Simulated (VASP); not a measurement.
# Zn2SnSbAs4 (P1) in VASP: notebook

Zn2SnSbAs4 is run at these levels: PBE; tasks: single point.

Program: VASP 6.6.1. These are calculated values, not measurements. Logs are shortened: lines on timing, memory, paths and dates and some standing lists are left out, and cuts for length are marked.

## 1. The cell of the first run

The typed cell holds 8 atoms: a = 5.867 Å, b = 5.623 Å, c = 6.959 Å, α = 66.51°, β = 64.46°, γ = 91.19°.

## 2. Single point, PBE

Contents of INCAR:

```
SYSTEM = Zn2SnSbAs4
PREC     = Accurate       ! precision mode
ENCUT    = 400            ! plane-wave cutoff, eV
EDIFF    = 1E-6           ! SCF threshold, eV
ISMEAR   = -1             ! smearing method
SIGMA    = 0.1            ! smearing width, eV
LREAL    = .FALSE.        ! projectors in reciprocal space
LASPH    = .TRUE.         ! aspherical terms in the spheres
NELM     = 120            ! most SCF steps
ALGO     = Normal         ! electronic algorithm
ISIF     = 2              ! what is computed and relaxed
LWAVE    = .FALSE.        ! write WAVECAR
LCHARG   = .FALSE.        ! write CHGCAR
GGA      = PE             ! functional
NBANDS   = 42             ! bands
GGA_COMPAT= .FALSE.
```

Contents of KPOINTS:

```
regular mesh
0
G
  3 3 3
  0 0 0
```

Contents of POSCAR:

```
Zn2SnSbAs4
1.0
   -0.0599200000      5.8666420000     -0.0639960000
    5.6227610000     -0.0599200000     -0.0118900000
    2.7933100000      2.9673570000     -5.6403430000
Sb Sn As Zn
1 1 4 2
Direct
    0.4978381773      0.5047244339      0.9964442188
    0.2270462333      0.7331140299      0.5350772503
    0.3825525364      0.3484928677      0.7450198663
    0.6397294231      0.1223957591      0.2574245202
    0.8716580029      0.9318957876      0.7411577866
    0.1021370306      0.6252764488      0.2452219841
   -0.0155742302      0.0037658996      0.9908016076
    0.7527807046      0.2594863397      0.4843150059
```

Potentials or basis: VASP PAW PBE potentials, release 64 (Sb, Sn_d, As, Zn).

Launch:

```bash
> cat potpaw_PBE.64/Sb/POTCAR potpaw_PBE.64/Sn_d/POTCAR potpaw_PBE.64/As/POTCAR potpaw_PBE.64/Zn/POTCAR > POTCAR
> mpirun -np 1 vasp_std > vasp.out
```

OUTCAR:

```text
SYSTEM = Zn2SnSbAs4
   PREC = Accurate
   ENCUT = 400
   EDIFF = 1E-6
   ISMEAR = -1
   LREAL = .FALSE.
   LASPH = .TRUE.
   NELM = 120
   ISIF = 2
   GGA = PE

 ion  position               nearest neighbor table
   1  0.498  0.505  0.996-   6 2.53   3 2.55   5 2.60   4 2.62
   2  0.227  0.733  0.535-   3 2.52   5 2.54   4 2.60   6 2.68
   3  0.383  0.348  0.745-   8 2.37   7 2.42   2 2.52   1 2.55
   4  0.640  0.122  0.257-   8 2.32   7 2.41   2 2.60   1 2.62
   5  0.872  0.932  0.741-   7 2.27   8 2.36   2 2.54   1 2.60
   6  0.102  0.625  0.245-   8 2.31   7 2.50   1 2.53   2 2.68
   7  0.984  0.004  0.991-   5 2.27   4 2.41   3 2.42   6 2.50
   8  0.753  0.259  0.484-   6 2.31   4 2.32   5 2.36   3 2.37

  LATTYP: Found a triclinic cell.
 ALAT       =     5.6230928359
 B/A-ratio  =     1.8755904656
 C/A-ratio  =     1.2152402787
 COS(alpha) =     0.0015573456
 COS(beta)  =     0.3991192607
 COS(gamma) =     0.7961360789

  Lattice vectors:

 A1 = (   5.6227610000,  -0.0599200000,  -0.0118900000)
 A2 = (   8.4160710000,   2.9074370000,  -5.6522330000)
 A3 = (   2.7695310000,   2.8393650000,   5.5644570000)

Analysis of symmetry for initial positions (statically):
=====================================================================
 Subroutine PRICEL returns:
 Original cell was already a primitive cell.

 Routine SETGRP: Setting up the symmetry group for a
 triclinic supercell.

 Subroutine GETGRP returns: Found  1 space group operations
 (whereof  1 operations were pure point group operations)
 out of a pool of  2 trial point group operations.

The static configuration has the point symmetry C_1 .

Analysis of symmetry for dynamics (positions and initial velocities):
=====================================================================
 Subroutine PRICEL returns:
 Original cell was already a primitive cell.

 Routine SETGRP: Setting up the symmetry group for a
 triclinic supercell.

 Subroutine GETGRP returns: Found  1 space group operations
 (whereof  1 operations were pure point group operations)
 out of a pool of  2 trial point group operations.

The dynamic configuration has the point symmetry C_1 .

 Subroutine INISYM returns: Found  1 space group operations
 (whereof  1 operations are pure point group operations),
 and found     1 'primitive' translations

----------------------------------------------------------------------------------------

                                     Primitive cell

  volume of cell :     184.7608

  direct lattice vectors                    reciprocal lattice vectors
    -0.059920000  5.866642000 -0.063996000     0.002020187  0.171470861  0.091210458
     5.622761000 -0.059920000 -0.011890000     0.178067965  0.002796752  0.089657311
     2.793310000  2.967357000 -5.640343000    -0.000398294 -0.001951424 -0.178518067

  length of vectors
     5.867297014  5.623092836  6.958538459     0.194231009  0.199385193  0.178529177

  position of ions in fractional coordinates (direct lattice)
     0.497838177  0.504724434  0.996444219
     0.227046233  0.733114030  0.535077250
     0.382552536  0.348492868  0.745019866
     0.639729423  0.122395759  0.257424520
     0.871658003  0.931895788  0.741157787
     0.102137031  0.625276449  0.245221984
     0.984425770  0.003765900  0.990801608
     0.752780705  0.259486340  0.484315006

  ion indices of the primitive-cell ions
   primitive index   ion index
                 1           1
                 2           2
                 3           3
                 4           4
                 5           5
                 6           6
                 7           7
                 8           8

----------------------------------------------------------------------------------------

 KPOINTS: regular mesh

Automatic generation of k-mesh.
 Grid dimensions read from file:
 generate k-points for:    3    3    3

 Generating k-lattice:

  Cartesian coordinates                     Fractional coordinates (reciprocal lattice)
     0.000673396  0.057156954  0.030403486     0.333333333  0.000000000  0.000000000
     0.059355988  0.000932251  0.029885770     0.000000000  0.333333333 -0.000000000
    -0.000132765 -0.000650475 -0.059506022    -0.000000000 -0.000000000  0.333333333

  Length of vectors
     0.064743670  0.066461731  0.059509726

  Shift w.r.t. Gamma in fractional coordinates (k-lattice)
     0.000000000  0.000000000  0.000000000

 Subroutine IBZKPT returns following result:
 ===========================================

 Found     14 irreducible k-points:

 Following reciprocal coordinates:
            Coordinates               Weight
  0.000000  0.000000  0.000000      1.000000
  0.333333  0.000000  0.000000      2.000000
 -0.000000  0.333333  0.000000      2.000000
  0.333333  0.333333 -0.000000      2.000000
 -0.333333  0.333333  0.000000      2.000000
  0.000000  0.000000  0.333333      2.000000
  0.333333 -0.000000  0.333333      2.000000
 -0.333333  0.000000  0.333333      2.000000
  0.000000  0.333333  0.333333      2.000000
  0.333333  0.333333  0.333333      2.000000
 -0.333333  0.333333  0.333333      2.000000
  0.000000 -0.333333  0.333333      2.000000
  0.333333 -0.333333  0.333333      2.000000
 -0.333333 -0.333333  0.333333      2.000000
   k-points           NKPTS =     14   k-points in BZ     NKDIM =     14   number of bands    NBANDS=     42
   number of dos      NEDOS =    301   number of ions     NIONS =      8
   total plane-waves  NPLWV =  76800
   dimension x,y,z NGX =    40 NGY =   40 NGZ =   48
   dimension x,y,z NGXF=    80 NGYF=   80 NGZF=   96
   ions per type =               1   1   4   2
   NGX,Y,Z   is equivalent  to a cutoff of  11.33, 11.83, 11.47 a.u.
   NGXF,Y,Z  is equivalent  to a cutoff of  22.67, 23.65, 22.94 a.u.
 SYSTEM =  Zn2SnSbAs4
   PREC   = accura    normal or accurate (medium, high low for compatibility)
   ISTART =      0    job   : 0-new  1-cont  2-samecut
   ICHARG =      2    charge: 1-file 2-atom 10-const
   ISPIN  =      1    spin polarized calculation?
   LNONCOLLINEAR =      F non collinear calculations
   LSORBIT =      F    spin-orbit coupling
   LASPH  =      T    aspherical Exc in radial PAW
   ENCUT  =  400.0 eV  29.40 Ry    5.42 a.u.   9.57  9.17 11.35*2*pi/ulx,y,z
   NELM   =    120;   NELMIN=  2; NELMDL= -5     # of ELM steps
   EDIFF  = 0.1E-05   stopping-criterion for ELM
   LREAL  =      F    real-space projection
   EDIFFG = 0.1E-04   stopping-criterion for IOM
   NSW    =      0    number of steps for IOM
   IBRION =     -1    ionic relax: 0-MD 1-quasi-New 2-CG
   NFREE  =      0    steps in history (QN), initial steepest desc. (CG)
   ISIF   =      2    stress and relaxation
   ISYM   =      2    0-nonsym 1-usesym 2-fastsym
   POTIM  = 0.5000    time-step for ionic-motion
   TEBEG  =    0.0;   TEEND  =   0.0 temperature during run
   PSTRESS=    0.0 pullay stress
   NELECT =      63.0000    total number of electrons
   NUPDOWN=      -1.0000    fix difference up-down
   EMIN   =  10.00;   EMAX   =-10.00  energy-range for DOS
   EFERMI =   0.00;   METHOD = LEGACY
   ISMEAR =    -1;   SIGMA  =   0.10  broadening in eV -4-tet -1-fermi 0-gaus
   EFERMI_NEDOS =   21; number of points for ismear=-14 and -15
   IALGO  =     38    algorithm
   IMIX   =      4    mixing-type and parameters
     AMIX     =   0.40;   BMIX     =  1.00
     AMIX_MAG =   1.60;   BMIX_MAG =  1.00
  volume/ion in A,a.u.               =      23.10       155.85
  Fermi-wavevector in a.u.,A,eV,Ry     =   1.143717  2.161311 17.797613  1.308088
  Thomas-Fermi vector in A             =   2.280411
   LORBIT       =      0    0 simple, 1 ext, 2 COOP (PROOUT), +10 PAW based schemes
   GGA     = PE    functional components
   LHFCALC =     F    Hartree Fock is set to
   AEXX    =    0.0000 exact exchange contribution
   IVDW    =     0    specifies the selected vdW correction
   LEPSILON=     F    determine dielectric tensor
   LRPA    =     F    only Hartree local field effects (RPA)
 non-spin polarized calculation
  energy-cutoff  :      400.00
  volume of cell :      184.76
 maximum number of plane-waves:      3372
 NGX is ok and might be reduce to    40
   NGX = 19   NGY = 19   NGZ = 23

 number of electron      62.9999991 magnetization

 Free energy of the ion-electron system (eV)
  ---------------------------------------------------
  ext. energy  EPLUGINS =         0.00000000
  ---------------------------------------------------
  free energy    TOTEN  =       -28.27326871 eV

  energy without entropy =      -28.20272161  energy(sigma->0) =      -28.23799516

 E-fermi :   5.5045     XC(G=0):  -9.6888

 val. band max:        5.3218003013   @ k =   0.3333  -0.3333   0.3333
 cond. band min:       5.5567882957   @ k =   0.0000  -0.3333   0.3333
 fundamental gap:      0.2349879944
 Fermi energy:         5.5045163615

 k-point     1 :       0.0000    0.0000    0.0000
  band No.  band energies     occupation
      1     -16.9101      2.00000
      2     -16.8977      2.00000
      3     -16.8898      2.00000
      4     -16.8505      2.00000
      5     -16.8391      2.00000
      6      -8.6315      2.00000
[... 34 lines left out ...]
     41       9.9899      0.00000
     42      10.3101      0.00000

 k-point     2 :       0.3333    0.0000    0.0000
  band No.  band energies     occupation
      1     -16.9102      2.00000
      2     -16.8978      2.00000
      3     -16.8899      2.00000
      4     -16.8505      2.00000
      5     -16.8388      2.00000
      6      -8.2112      2.00000
[... 34 lines left out ...]
     41      10.1154      0.00000
     42      10.2338      0.00000

 k-point     3 :      -0.0000    0.3333    0.0000
  band No.  band energies     occupation
      1     -16.9103      2.00000
      2     -16.8980      2.00000
      3     -16.8898      2.00000
      4     -16.8503      2.00000
      5     -16.8389      2.00000
      6      -8.1988      2.00000
[... 447 lines left out ...]
      4     -16.8502      2.00000
      5     -16.8386      2.00000
      6      -7.8176      2.00000
[... 34 lines left out ...]
     41       9.9822      0.00000
     42      10.1396      0.00000

 k-point    14 :      -0.3333   -0.3333    0.3333
  band No.  band energies     occupation
      1     -16.9105      2.00000
      2     -16.8980      2.00000
      3     -16.8899      2.00000
      4     -16.8502      2.00000
      5     -16.8386      2.00000
      6      -7.7962      2.00000
[... 34 lines left out ...]
     41      10.0806      0.00000
     42      10.1758      0.00000

------------------------ aborting loop because EDIFF is reached ----------------------------------------

  FORCE on cell =-STRESS in cart. coord.  units (eV):
  Direction    XX          YY          ZZ          XY          YZ          ZX
  --------------------------------------------------------------------------------------
  -------------------------------------------------------------------------------------
  Total       13.9290815     12.7728649     13.0010492      0.6585208      0.0286373     -0.9014370
  in kB      120.7878632    110.7615787    112.7403096      5.7104494      0.2483322     -7.8169296
  external PRESSURE =     114.7632505 kB  Pullay stress =       0.0000000 kB

 VOLUME and BASIS-vectors are now :
 -----------------------------------------------------------------------------
  energy-cutoff  :      400.00
  volume of cell :      184.76
      direct lattice vectors                 reciprocal lattice vectors
    -0.059920000  5.866642000 -0.063996000     0.002020187  0.171470861  0.091210458
     5.622761000 -0.059920000 -0.011890000     0.178067965  0.002796752  0.089657311
     2.793310000  2.967357000 -5.640343000    -0.000398294 -0.001951424 -0.178518067

 POSITION                                       TOTAL-FORCE (eV/Angst)
 -----------------------------------------------------------------------------------
      5.59149      5.84720     -5.65815        -0.088153      0.566812     -0.268578
      5.60316      2.87584     -3.04127        -0.117871     -0.295352      1.095020
      4.01764      4.43416     -4.23079        -0.712061     -0.347093     -0.211764
      1.36894      4.50960     -1.49436        -0.558459     -0.107842      0.239568
      7.25788      7.25715     -4.24725        -0.225954     -0.420102      0.290066
      4.19464      1.28940     -1.39711         1.398056     -0.226637     -0.015310
      2.72980      8.71511     -5.65150         0.321895      0.916001     -0.952017
      2.76677      5.83788     -2.78296        -0.017453     -0.085786     -0.176986
 -----------------------------------------------------------------------------------
    total drift:                                0.000807     -0.000609      0.001126

  FREE ENERGIE OF THE ION-ELECTRON SYSTEM (eV)
  ---------------------------------------------------
  free  energy   TOTEN  =       -28.2732687097 eV

  energy  without entropy=      -28.2027216095  energy(sigma->0) =      -28.23799516
```

Wall time 1.8 min (1 thread of Intel Xeon 8481C, shared host); peak memory 0.3 GiB.

Results:

* Free energy: -28.2733 eV
* Pressure: 11.5 GPa
* Largest force: 1.416 eV/Å
* Band gap on the k mesh: zero (an odd number of electrons rules out a gap without spin polarisation)

Forces in eV/Å, atoms in the order of the input:
```
Sb  -0.088  0.567 -0.269
Sn  -0.118 -0.295  1.095
As  -0.712 -0.347 -0.212
As  -0.558 -0.108  0.240
As  -0.226 -0.420  0.290
As   1.398 -0.227 -0.015
Zn   0.322  0.916 -0.952
Zn  -0.017 -0.086 -0.177
```

Caveat: the k points lie up to 0.42 Å⁻¹ apart, too coarse for converged energies and pressures of a metal; spin-orbit coupling is left out, which moves the levels of the heavy elements; an odd number of electrons without spin polarisation forces a metal; a magnetic or distorted state may lie lower.

(Part 1 of 2 ends here.)

The gap in the log of VASP goes by the Fermi energy; the results here count the filled bands.